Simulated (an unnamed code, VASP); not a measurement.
MoSeS in VASP and in the unnamed code

```xyz
3
Lattice="3.1854 0.0000 0.0000 -1.5927 2.7587 0.0000 0.0000 0.0000 25.1913" Properties=species:S:1:pos:R:3 pbc="T T T"
S     0.0000    1.8391   14.6271
Mo    3.1854    0.0000   16.1954
Se    0.0000    1.8391   17.8966
```

Alike in both runs: task single point; functional PBEsol; dispersion D4; k mesh 12 × 12 × 1; occupations gaussian, width 0.04 eV; no spin polarisation.

|  | VASP | unnamed code |
| --- | --- | --- |
| version | VASP 6.6.1 | unnamed code |
| potentials or method | VASP PAW PBE potentials, release 64 (S, Mo_sv, Se), cutoff 400 eV | scalar-relativistic, plane waves, PAW |
| valence electrons in the cell | 26 | 36 |

The unnamed code gave:

```
gap on the k mesh at the Fermi level (eV) : 1.67
least direct gap on the mesh (eV)         : 1.79
rms of the force components (eV/Å)        : 0.298
```

Q: Which values does VASP return?

A: gap on the k mesh at the Fermi level (eV): 1.67; least direct gap on the mesh (eV): 1.79; rms of the force components (eV/Å): 0.306.

VASP's potentials were made for PBE, not for PBEsol, and the unnamed code warns of the same on its side. Atom by atom the forces differ by 0.022 eV/Å (rms over components). VASP's potentials hold 26 valence electrons a cell and the unnamed code's 36, so a difference there can come from the potentials and not from the codes.

Run times:

- unnamed code: 6.6 s of wall time on 2 threads of an Intel Xeon Platinum 8488C (Sapphire Rapids), started by `dft run input.yaml --threads 2 --pin off --max-ram 5120MiB --backend cpu --events-out ev --progress --plain --runs-dir out`.

Each run was timed once on a host shared with other jobs, which can slow it. A run may also have computed things that aren't shown. The unnamed code was a development build.
